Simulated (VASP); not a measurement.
# In (R-3m) in VASP: single point with PBEsol

Aim: the single point of In with PBEsol.

Everything below comes from runs of VASP 6.6.1. Logs are shortened: lines on timing, memory, paths and dates and some standing lists are left out, and cuts for length are marked.

## (1) The cell of the first run

The structure is trigonal, space group R-3m (No. 166). The conventional cell has a = 3.272 Å, b = 3.272 Å, c = 24.622 Å, α = 90.00°, β = 90.00°, γ = 120.00°. In (site symmetry -3m) has 12 In at 3.27 to 3.33 Å within 4.3 Å. In (site symmetry 3m) has 12 In at 3.27 to 3.33 Å within 4.3 Å.

## (2) Single point, PBEsol (equal xx and yy strain of -2 %)

Contents of INCAR:

```
SYSTEM = In
PREC = Accurate ; ENCUT = 500
EDIFF = 1E-6 ; ISMEAR = -1
SIGMA = 0.05 ; LREAL = .FALSE.
LASPH = .TRUE. ; NELM = 120
ALGO = Normal ; ISIF = 2
LWAVE = .FALSE. ; LCHARG = .TRUE.
GGA = PS ; LVHAR = .TRUE.
NBANDS = 26 ; GGA_COMPAT = .FALSE.
KPAR = 8
```

Contents of KPOINTS:

```
Automatic mesh
0
G
  14 14 14
  0 0 0
```

Contents of POSCAR:

```
In
1.0
    1.6362440803      0.9446859602      8.2074632500
   -1.6362440803      0.9446859602      8.2074632500
    0.0000000000     -1.8893719204      8.2074632500
In
3
Direct
    0.0000000000      0.0000000000      0.0000000000
    0.7780122400      0.7780122400      0.7780122400
    0.2219877600      0.2219877600      0.2219877600
```

Potentials or basis: VASP PAW PBE potentials, release 64 (In_d).

Command:

```
$ cat potpaw_PBE.64/In_d/POTCAR > POTCAR
$ mpirun -np 8 vasp_std > vasp.out
```

OUTCAR:

```text
SYSTEM = In
   PREC = Accurate
   ENCUT = 500
   EDIFF = 1E-6
   ISMEAR = -1
   LREAL = .FALSE.
   LASPH = .TRUE.
   NELM = 120
   ISIF = 2
   GGA = PS

 ion  position               nearest neighbor table
   1  0.000  0.000  0.000-   2 3.33   3 3.33   2 3.33   2 3.33   3 3.33   3 3.33
   2  0.778  0.778  0.778-   3 3.32   3 3.32   3 3.32   1 3.33   1 3.33   1 3.33
   3  0.222  0.222  0.222-   2 3.32   2 3.32   2 3.32   1 3.33   1 3.33   1 3.33

  LATTYP: Found a trigonal (rhomboedric) cell.
 ALAT       =     8.4221243908
 COS(alpha) =     0.9245111396

  Lattice vectors:

 A1 = (   1.6362440803,   0.9446859602,   8.2074632500)
 A2 = (  -1.6362440803,   0.9446859602,   8.2074632500)
 A3 = (   0.0000000000,  -1.8893719204,   8.2074632500)

Analysis of symmetry for initial positions (statically):
=====================================================================
 Subroutine PRICEL returns:
 Original cell was already a primitive cell.

 Routine SETGRP: Setting up the symmetry group for a
 trigonal (rhombohedral) supercell.

 Subroutine GETGRP returns: Found 12 space group operations
 (whereof 12 operations were pure point group operations)
 out of a pool of 12 trial point group operations.

The static configuration has the point symmetry D_3d.

Analysis of symmetry for dynamics (positions and initial velocities):
=====================================================================
 Subroutine PRICEL returns:
 Original cell was already a primitive cell.

 Routine SETGRP: Setting up the symmetry group for a
 trigonal (rhombohedral) supercell.

 Subroutine GETGRP returns: Found 12 space group operations
 (whereof 12 operations were pure point group operations)
 out of a pool of 12 trial point group operations.

The dynamic configuration has the point symmetry D_3d.

 Subroutine INISYM returns: Found 12 space group operations
 (whereof 12 operations are pure point group operations),
 and found     1 'primitive' translations

----------------------------------------------------------------------------------------

                                     Primitive cell

  volume of cell :      76.1195

[... 76 lines left out ...]
   dimension x,y,z NGXF=   128 NGYF=  128 NGZF=  128
   ions per type =               3
   NGX,Y,Z   is equivalent  to a cutoff of  12.63, 12.63, 12.63 a.u.
   NGXF,Y,Z  is equivalent  to a cutoff of  25.27, 25.27, 25.27 a.u.
 SYSTEM =  In
   PREC   = accura    normal or accurate (medium, high low for compatibility)
   ISTART =      0    job   : 0-new  1-cont  2-samecut
   ICHARG =      2    charge: 1-file 2-atom 10-const
   ISPIN  =      1    spin polarized calculation?
   LNONCOLLINEAR =      F non collinear calculations
   LSORBIT =      F    spin-orbit coupling
   LASPH  =      T    aspherical Exc in radial PAW
   ENCUT  =  500.0 eV  36.75 Ry    6.06 a.u.  15.36 15.36 15.36*2*pi/ulx,y,z
   NELM   =    120;   NELMIN=  2; NELMDL= -5     # of ELM steps
   EDIFF  = 0.1E-05   stopping-criterion for ELM
   LREAL  =      F    real-space projection
   EDIFFG = 0.1E-04   stopping-criterion for IOM
   NSW    =      0    number of steps for IOM
   IBRION =     -1    ionic relax: 0-MD 1-quasi-New 2-CG
   NFREE  =      0    steps in history (QN), initial steepest desc. (CG)
   ISIF   =      2    stress and relaxation
   ISYM   =      2    0-nonsym 1-usesym 2-fastsym
   POTIM  = 0.5000    time-step for ionic-motion
   TEBEG  =    0.0;   TEEND  =   0.0 temperature during run
   PSTRESS=    0.0 pullay stress
   NELECT =      39.0000    total number of electrons
   NUPDOWN=      -1.0000    fix difference up-down
   EMIN   =  10.00;   EMAX   =-10.00  energy-range for DOS
   EFERMI =   0.00;   METHOD = LEGACY
   ISMEAR =    -1;   SIGMA  =   0.05  broadening in eV -4-tet -1-fermi 0-gaus
   EFERMI_NEDOS =   21; number of points for ismear=-14 and -15
   IALGO  =     38    algorithm
   IMIX   =      4    mixing-type and parameters
     AMIX     =   0.40;   BMIX     =  1.00
     AMIX_MAG =   1.60;   BMIX_MAG =  1.00
  volume/ion in A,a.u.               =      25.37       171.23
  Fermi-wavevector in a.u.,A,eV,Ry     =   1.309979  2.475502 23.348222  1.716046
  Thomas-Fermi vector in A             =   2.440541
   LORBIT       =      0    0 simple, 1 ext, 2 COOP (PROOUT), +10 PAW based schemes
   GGA     = PS    functional components
   LHFCALC =     F    Hartree Fock is set to
   AEXX    =    0.0000 exact exchange contribution
   IVDW    =     0    specifies the selected vdW correction
   LEPSILON=     F    determine dielectric tensor
   LRPA    =     F    only Hartree local field effects (RPA)
 non-spin polarized calculation
  energy-cutoff  :      500.00
  volume of cell :       76.12
 maximum number of plane-waves:      1956
 NGX is ok and might be reduce to    64

 number of electron      38.9999997 magnetization

 Free energy of the ion-electron system (eV)
  ---------------------------------------------------
  ext. energy  EPLUGINS =         0.00000000
  ---------------------------------------------------
  free energy    TOTEN  =        -8.93857514 eV

  energy without entropy =       -8.92649605  energy(sigma->0) =       -8.93253560

 E-fermi :   7.7344     XC(G=0): -10.5522

 val. band max:        7.7268752630   @ k =  -0.3571   0.3571   0.2857
 cond. band min:       7.7459359009   @ k =   0.5000   0.2857   0.0714
 fundamental gap:      0.0190606379
 Fermi energy:         7.7343960754

 k-point     1 :       0.0000    0.0000    0.0000
  band No.  band energies     occupation
      1      -6.9316      2.00000
      2      -6.9294      2.00000
      3      -6.8890      2.00000
      4      -6.8623      2.00000
      5      -6.8623      2.00000
      6      -6.8430      2.00000
[... 685 lines left out ...]
     25      14.3617      0.00000
     26      15.6677      0.00000

 [... further k-points ...]
[... 5 lines left out ...]
  --------------------------------------------------------------------------------------
  -------------------------------------------------------------------------------------
  Total        0.1720478      0.1720478      0.2939914      0.0000000      0.0000000     -0.0000000
  in kB        3.6212964      3.6212964      6.1879873      0.0000000      0.0000000     -0.0000000
  external PRESSURE =       4.4768600 kB  Pullay stress =       0.0000000 kB

 VOLUME and BASIS-vectors are now :
 -----------------------------------------------------------------------------
  energy-cutoff  :      500.00
  volume of cell :       76.12
      direct lattice vectors                 reciprocal lattice vectors
     1.636244080  0.944685960  8.207463250     0.305577882  0.176425472  0.040613442
    -1.636244080  0.944685960  8.207463250    -0.305577882  0.176425472  0.040613442
     0.000000000 -1.889371920  8.207463250     0.000000000 -0.352850945  0.040613442

 POSITION                                       TOTAL-FORCE (eV/Angst)
 -----------------------------------------------------------------------------------
      0.00000      0.00000      0.00000         0.000000     -0.000000     -0.000000
      0.00000      0.00000     19.15652         0.000000     -0.000000     -0.024036
      0.00000      0.00000      5.46587         0.000000      0.000000      0.024036
 -----------------------------------------------------------------------------------
    total drift:                                0.000000      0.000000     -0.000000

  FREE ENERGIE OF THE ION-ELECTRON SYSTEM (eV)
  ---------------------------------------------------
  free  energy   TOTEN  =        -8.9385751427 eV

  energy  without entropy=       -8.9264960495  energy(sigma->0) =       -8.93253560
```

OSZICAR:

```text
N       E                     dE             d eps       ncg     rms          rms(c)
DAV:   1     0.344043533208E+03    0.34404E+03   -0.18382E+04 15008   0.202E+03
DAV:   2     0.203996450200E+02   -0.32364E+03   -0.31931E+03 14998   0.436E+02
DAV:   3    -0.806202236726E+01   -0.28462E+02   -0.28206E+02 17918   0.158E+02
DAV:   4    -0.902465040858E+01   -0.96263E+00   -0.96128E+00 18298   0.320E+01
DAV:   5    -0.907529606479E+01   -0.50646E-01   -0.50642E-01 23930   0.551E+00    0.424E+00
DAV:   6    -0.896193918143E+01    0.11336E+00   -0.22475E-01 19472   0.718E+00    0.199E+00
DAV:   7    -0.894044837341E+01    0.21491E-01   -0.64961E-02 20532   0.346E+00    0.449E-01
DAV:   8    -0.893856625734E+01    0.18821E-02   -0.43226E-03 18056   0.917E-01    0.437E-02
DAV:   9    -0.893857245172E+01   -0.61944E-05   -0.16309E-04 25670   0.126E-01    0.291E-02
DAV:  10    -0.893857489375E+01   -0.24420E-05   -0.84605E-06 18228   0.419E-02    0.247E-03
DAV:  11    -0.893857514269E+01   -0.24894E-06   -0.51372E-07  9216   0.171E-02
   1 F= -.89385751E+01 E0= -.89325356E+01  d E =-.120791E-01
```

stdout:

```text
POSCAR found type information on POSCAR In
 POSCAR found :  1 types and       3 ions
 scaLAPACK will be used
 -----------------------------------------------------------------------------
|                                                                             |
|           W    W    AA    RRRRR   N    N  II  N    N   GGGG   !!!           |
|           W    W   A  A   R    R  NN   N  II  NN   N  G    G  !!!           |
[... 21 lines left out ...]
 -----------------------------------------------------------------------------

 LDA part: xc-table for (Slater+PW92), standard interpolation
 POSCAR, INCAR and KPOINTS ok, starting setup
 FFT: planning ... GRIDC
 FFT: planning ... GRID_SOFT
 FFT: planning ... GRID
 WAVECAR not read
 entering main loop
```

Wall time 9.4 min (8 MPI ranks of Intel Xeon Platinum 8259CL at 2.50GHz (Skylake/Cascade Lake), shared host); peak memory 0.83 GiB.

What came out:

* Free energy: -8.9386 eV
* Pressure: 0.4 GPa
* Largest force: 0.024 eV/Å
* Band gap on the k mesh: zero (an odd number of electrons rules out a gap without spin polarisation)

Forces on the atoms (eV/Å):
```
In   0.000  0.000  0.000
In   0.000  0.000 -0.024
In   0.000  0.000  0.024
```

Stress tensor (GPa, compression positive):
```
0.36 0.00 0.00
0.00 0.36 0.00
0.00 0.00 0.62
```

Caveat: the cell differs from its parent crystal (equal xx and yy strain of -2 %); the PAW data sets were made with another functional, which shifts forces and pressure a little; spin-orbit coupling is left out, which moves the levels of the heavy elements.
